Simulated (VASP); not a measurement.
# GeF3 (P1) in VASP: single point with LDA

Aim: the single point of GeF3 with LDA.

All numbers are computed with VASP 6.6.1; they aren't measurements. Logs are shortened: lines on timing, memory, paths and dates and some standing lists are left out, and cuts for length are marked.

## Step 1: The cell of the first run

The typed cell holds 4 atoms: a = 3.893 Å, b = 3.811 Å, c = 3.838 Å, α = 60.01°, β = 60.09°, γ = 59.82°.

## Step 2: Single point, LDA

Input file INCAR:

```
PREC     = Accurate       # precision mode
ENCUT    = 520            # plane-wave cutoff, eV
EDIFF    = 1E-6           # SCF threshold, eV
ISMEAR   = -1             # smearing method
SIGMA    = 0.05           # smearing width, eV
LREAL    = False          # projectors in reciprocal space
LASPH    = True           # aspherical terms in the spheres
NELM     = 120            # most SCF steps
ALGO     = Normal         # electronic algorithm
ISIF     = 2              # what is computed and relaxed
LWAVE    = False          # write WAVECAR
LCHARG   = True           # write CHGCAR
LELF     = True           # ELF
LVHAR    = True         
NBANDS   = 26             # bands
GGA_COMPAT= False
```

Input file KPOINTS:

```
Automatic mesh
0
Gamma
  5 5 5
```

Input file POSCAR:

```
GeF3
1.0
   -0.0226220000      2.7522610000      2.7535200000
    2.6809590000      0.0227610000      2.7081370000
    2.7011870000      2.7271040000      0.0025340000
Ge F
1 3
Direct
    0.0262278720      0.0039924034     -0.0090549609
    0.4452807047      0.5336180136      0.5157803306
    0.2048015180      0.2555099624      0.2624077069
    0.7110935243      0.7627767332      0.7896073874
```

Potentials or basis: VASP PAW LDA potentials, release 64 (Ge_d, F).

On the command line:

```console
cat potpaw_LDA.64/Ge_d/POTCAR potpaw_LDA.64/F/POTCAR > POTCAR
mpirun -np 1 vasp_std > vasp.out
```

OUTCAR:

```text
PREC = Accurate
   ENCUT = 520
   EDIFF = 1E-6
   ISMEAR = -1
   LREAL = False
   LASPH = True
   NELM = 120
   ISIF = 2

 ion  position               nearest neighbor table
   1  0.026  0.004  0.991-   4 2.18   3 2.21   3 2.30   3 2.34   4 2.37   4 2.40
   2  0.445  0.534  0.516-
   3  0.205  0.256  0.262-   1 2.21   1 2.30   1 2.34
   4  0.711  0.763  0.790-   1 2.18   1 2.37   1 2.40

  LATTYP: Found a triclinic cell.
 ALAT       =     3.8107827586
 B/A-ratio  =     1.0216381130
 C/A-ratio  =     1.0038523130
 COS(alpha) =     0.0004922836
 COS(beta)  =     0.4946738415
 COS(gamma) =     0.5027471339

  Lattice vectors:

 A1 = (   2.6809590000,   0.0227610000,   2.7081370000)
 A2 = (  -0.0226220000,   2.7522610000,   2.7535200000)
 A3 = (  -0.0202280000,  -2.7043430000,   2.7056030000)

Analysis of symmetry for initial positions (statically):
=====================================================================
 Subroutine PRICEL returns:
 Original cell was already a primitive cell.

 Routine SETGRP: Setting up the symmetry group for a
 triclinic supercell.

 Subroutine GETGRP returns: Found  1 space group operations
 (whereof  1 operations were pure point group operations)
 out of a pool of  2 trial point group operations.

The static configuration has the point symmetry C_1 .

Analysis of symmetry for dynamics (positions and initial velocities):
=====================================================================
 Subroutine PRICEL returns:
 Original cell was already a primitive cell.

 Routine SETGRP: Setting up the symmetry group for a
 triclinic supercell.

 Subroutine GETGRP returns: Found  1 space group operations
 (whereof  1 operations were pure point group operations)
 out of a pool of  2 trial point group operations.

The dynamic configuration has the point symmetry C_1 .

 Subroutine INISYM returns: Found  1 space group operations
 (whereof  1 operations are pure point group operations),
 and found     1 'primitive' translations

----------------------------------------------------------------------------------------

                                     Primitive cell

  volume of cell :      40.2441

  direct lattice vectors                    reciprocal lattice vectors
    -0.022622000  2.752261000  2.753520000    -0.183513121  0.181601717  0.180145139
     2.680959000  0.022761000  2.708137000     0.186416595 -0.184818063  0.186265095
     2.701187000  2.727104000  0.002534000     0.183650120  0.184954927 -0.183361551

  length of vectors
     3.893240907  3.810782759  3.838425961     0.314815057  0.321875052  0.318680326

  position of ions in fractional coordinates (direct lattice)
     0.026227872  0.003992403  0.990945039
     0.445280705  0.533618014  0.515780331
     0.204801518  0.255509962  0.262407707
     0.711093524  0.762776733  0.789607387

  ion indices of the primitive-cell ions
   primitive index   ion index
                 1           1
                 2           2
                 3           3
                 4           4

----------------------------------------------------------------------------------------

 KPOINTS: Automatic mesh

Automatic generation of k-mesh.
 Grid dimensions read from file:
 generate k-points for:    5    5    5

 Generating k-lattice:

  Cartesian coordinates                     Fractional coordinates (reciprocal lattice)
    -0.036702624  0.036320343  0.036029028     0.200000000 -0.000000000 -0.000000000
     0.037283319 -0.036963613  0.037253019    -0.000000000  0.200000000 -0.000000000
     0.036730024  0.036990985 -0.036672310     0.000000000  0.000000000  0.200000000

  Length of vectors
     0.062963011  0.064375010  0.063736065

  Shift w.r.t. Gamma in fractional coordinates (k-lattice)
     0.000000000  0.000000000  0.000000000

 Subroutine IBZKPT returns following result:
 ===========================================

 Found     63 irreducible k-points:

 Following reciprocal coordinates:
            Coordinates               Weight
  0.000000  0.000000  0.000000      1.000000
  0.200000  0.000000 -0.000000      2.000000
  0.400000  0.000000 -0.000000      2.000000
 -0.000000  0.200000  0.000000      2.000000
  0.200000  0.200000 -0.000000      2.000000
  0.400000  0.200000 -0.000000      2.000000
[... 16 lines left out ...]
 -0.200000  0.200000  0.200000      2.000000
  0.000000  0.400000  0.200000      2.000000
 [... further k-points ...]
   k-points           NKPTS =     63   k-points in BZ     NKDIM =     63   number of bands    NBANDS=     26
   number of dos      NEDOS =    301   number of ions     NIONS =      4
   total plane-waves  NPLWV =  25200
   dimension x,y,z NGX =    30 NGY =   28 NGZ =   30
   dimension x,y,z NGXF=    60 NGYF=   56 NGZF=   60
   ions per type =               1   3
   NGX,Y,Z   is equivalent  to a cutoff of  12.81, 12.22, 12.99 a.u.
   NGXF,Y,Z  is equivalent  to a cutoff of  25.62, 24.43, 25.99 a.u.
 SYSTEM =  unknown system
   PREC   = accura    normal or accurate (medium, high low for compatibility)
   ISTART =      0    job   : 0-new  1-cont  2-samecut
   ICHARG =      2    charge: 1-file 2-atom 10-const
   ISPIN  =      1    spin polarized calculation?
   LNONCOLLINEAR =      F non collinear calculations
   LSORBIT =      F    spin-orbit coupling
   LASPH  =      T    aspherical Exc in radial PAW
   ENCUT  =  520.0 eV  38.22 Ry    6.18 a.u.   7.24  7.09  7.14*2*pi/ulx,y,z
   NELM   =    120;   NELMIN=  2; NELMDL= -5     # of ELM steps
   EDIFF  = 0.1E-05   stopping-criterion for ELM
   LREAL  =      F    real-space projection
   EDIFFG = 0.1E-04   stopping-criterion for IOM
   NSW    =      0    number of steps for IOM
   IBRION =     -1    ionic relax: 0-MD 1-quasi-New 2-CG
   NFREE  =      0    steps in history (QN), initial steepest desc. (CG)
   ISIF   =      2    stress and relaxation
   ISYM   =      2    0-nonsym 1-usesym 2-fastsym
   POTIM  = 0.5000    time-step for ionic-motion
   TEBEG  =    0.0;   TEEND  =   0.0 temperature during run
   PSTRESS=    0.0 pullay stress
   NELECT =      35.0000    total number of electrons
   NUPDOWN=      -1.0000    fix difference up-down
   EMIN   =  10.00;   EMAX   =-10.00  energy-range for DOS
   EFERMI =   0.00;   METHOD = LEGACY
   ISMEAR =    -1;   SIGMA  =   0.05  broadening in eV -4-tet -1-fermi 0-gaus
   EFERMI_NEDOS =   21; number of points for ismear=-14 and -15
   IALGO  =     38    algorithm
   IMIX   =      4    mixing-type and parameters
     AMIX     =   0.40;   BMIX     =  1.00
     AMIX_MAG =   1.60;   BMIX_MAG =  1.00
  volume/ion in A,a.u.               =      10.06        67.90
  Fermi-wavevector in a.u.,A,eV,Ry     =   1.562657  2.952993 33.224011  2.441896
  Thomas-Fermi vector in A             =   2.665543
   LORBIT       =      0    0 simple, 1 ext, 2 COOP (PROOUT), +10 PAW based schemes
   GGA     = CA    functional components
   LHFCALC =     F    Hartree Fock is set to
   AEXX    =    0.0000 exact exchange contribution
   IVDW    =     0    specifies the selected vdW correction
   LEPSILON=     F    determine dielectric tensor
   LRPA    =     F    only Hartree local field effects (RPA)
 non-spin polarized calculation
  energy-cutoff  :      520.00
  volume of cell :       40.24
 maximum number of plane-waves:      1094
 NGX is ok and might be reduce to    30
   NGX = 15   NGY = 15   NGZ = 15

 number of electron      34.9999996 magnetization

 Free energy of the ion-electron system (eV)
  ---------------------------------------------------
  ext. energy  EPLUGINS =         0.00000000
  ---------------------------------------------------
  free energy    TOTEN  =       -17.67604815 eV

  energy without entropy =      -17.64239580  energy(sigma->0) =      -17.65922198

 E-fermi :   2.3902     XC(G=0): -12.2274

 val. band max:        2.3876860035   @ k =  -0.4000  -0.4000   0.4000
 cond. band min:       2.3933840172   @ k =   0.0000   0.4000   0.4000
 fundamental gap:      0.0056980137
 Fermi energy:         2.3902193242

 k-point     1 :       0.0000    0.0000    0.0000
  band No.  band energies     occupation
      1     -21.6601      2.00000
      2     -21.6447      2.00000
      3     -21.6411      2.00000
      4     -21.6270      2.00000
      5     -21.6230      2.00000
      6     -20.2640      2.00000
[... 18 lines left out ...]
     25      20.1313      0.00000
     26      20.5349      0.00000

 k-point     2 :       0.2000    0.0000   -0.0000
  band No.  band energies     occupation
      1     -21.6760      2.00000
      2     -21.6429      2.00000
      3     -21.6398      2.00000
      4     -21.6272      2.00000
      5     -21.6224      2.00000
      6     -20.0590      2.00000
[... 18 lines left out ...]
     25      20.2356      0.00000
     26      20.6994      0.00000

 k-point     3 :       0.4000    0.0000   -0.0000
  band No.  band energies     occupation
      1     -21.7048      2.00000
      2     -21.6403      2.00000
      3     -21.6389      2.00000
      4     -21.6267      2.00000
      5     -21.6201      2.00000
      6     -19.5556      2.00000
[... 18 lines left out ...]
     25      21.2485      0.00000
     26      21.5126      0.00000

 k-point     4 :      -0.0000    0.2000    0.0000
  band No.  band energies     occupation
      1     -21.6721      2.00000
      2     -21.6466      2.00000
      3     -21.6405      2.00000
      4     -21.6270      2.00000
      5     -21.6241      2.00000
      6     -20.0453      2.00000
[... 18 lines left out ...]
     25      20.2428      0.00000
     26      20.5398      0.00000
[... 496 lines left out ...]
      1     -21.6970      2.00000
      2     -21.6572      2.00000
      3     -21.6356      2.00000
      4     -21.6277      2.00000
      5     -21.6262      2.00000
      6     -19.2979      2.00000
[... 18 lines left out ...]
     25      20.9664      0.00000
     26      21.2940      0.00000

 k-point    23 :      -0.2000    0.2000    0.2000
  band No.  band energies     occupation
      1     -21.6944      2.00000
      2     -21.6502      2.00000
      3     -21.6358      2.00000
      4     -21.6292      2.00000
      5     -21.6251      2.00000
      6     -19.5867      2.00000
[... 18 lines left out ...]
     25      21.5409      0.00000
     26      22.0534      0.00000

 k-point    24 :       0.0000    0.4000    0.2000
  band No.  band energies     occupation
      1     -21.6977      2.00000
      2     -21.6492      2.00000
      3     -21.6359      2.00000
      4     -21.6311      2.00000
      5     -21.6232      2.00000
      6     -19.5766      2.00000
[... 18 lines left out ...]
     25      20.8774      0.00000
     26      22.0417      0.00000

 [... further k-points ...]

------------------------ aborting loop because EDIFF is reached ----------------------------------------

  FORCE on cell =-STRESS in cart. coord.  units (eV):
  Direction    XX          YY          ZZ          XY          YZ          ZX
  --------------------------------------------------------------------------------------
  -------------------------------------------------------------------------------------
  Total       -1.9541767     -1.8127493     -1.7809185     -0.3080453     -0.5085036     -0.6272647
  in kB      -77.7987445    -72.1683040    -70.9010745    -12.2637527    -20.2443031    -24.9723595
  external PRESSURE =     -73.6227077 kB  Pullay stress =       0.0000000 kB

 VOLUME and BASIS-vectors are now :
 -----------------------------------------------------------------------------
  energy-cutoff  :      520.00
  volume of cell :       40.24
      direct lattice vectors                 reciprocal lattice vectors
    -0.022622000  2.752261000  2.753520000    -0.183513121  0.181601717  0.180145139
     2.680959000  0.022761000  2.708137000     0.186416595 -0.184818063  0.186265095
     2.701187000  2.727104000  0.002534000     0.183650120  0.184954927 -0.183361551

 POSITION                                       TOTAL-FORCE (eV/Angst)
 -----------------------------------------------------------------------------------
      2.68684      2.77469      0.08554        -0.624792      0.618604      0.719722
      2.81375      2.64426      2.67251         0.149114      0.069925     -0.678988
      1.38919      1.28510      1.25655         0.553494     -0.209300      0.073552
      4.16176      4.12782      4.02572        -0.077816     -0.479229     -0.114286
 -----------------------------------------------------------------------------------
    total drift:                                0.000356     -0.000262      0.000389

  FREE ENERGIE OF THE ION-ELECTRON SYSTEM (eV)
  ---------------------------------------------------
  free  energy   TOTEN  =       -17.6760481547 eV

  energy  without entropy=      -17.6423958043  energy(sigma->0) =      -17.65922198
```

Wall time 68 s (1 thread of Intel Xeon 8481C, shared host); peak memory 0.18 GiB.

What came out:

- Free energy: -17.6760 eV
- Pressure: -7.4 GPa
- Largest force: 1.136 eV/Å
- Band gap on the k mesh: zero (an odd number of electrons rules out a gap without spin polarisation)

Forces in eV/Å, atoms in the order of the input:
```
Ge  -0.625  0.619  0.720
F    0.149  0.070 -0.679
F    0.553 -0.209  0.074
F   -0.078 -0.479 -0.114
```

Caveat: the k points lie up to 0.40 Å⁻¹ apart, too coarse for converged energies and pressures of a metal; an odd number of electrons without spin polarisation forces a metal; a magnetic or distorted state may lie lower.
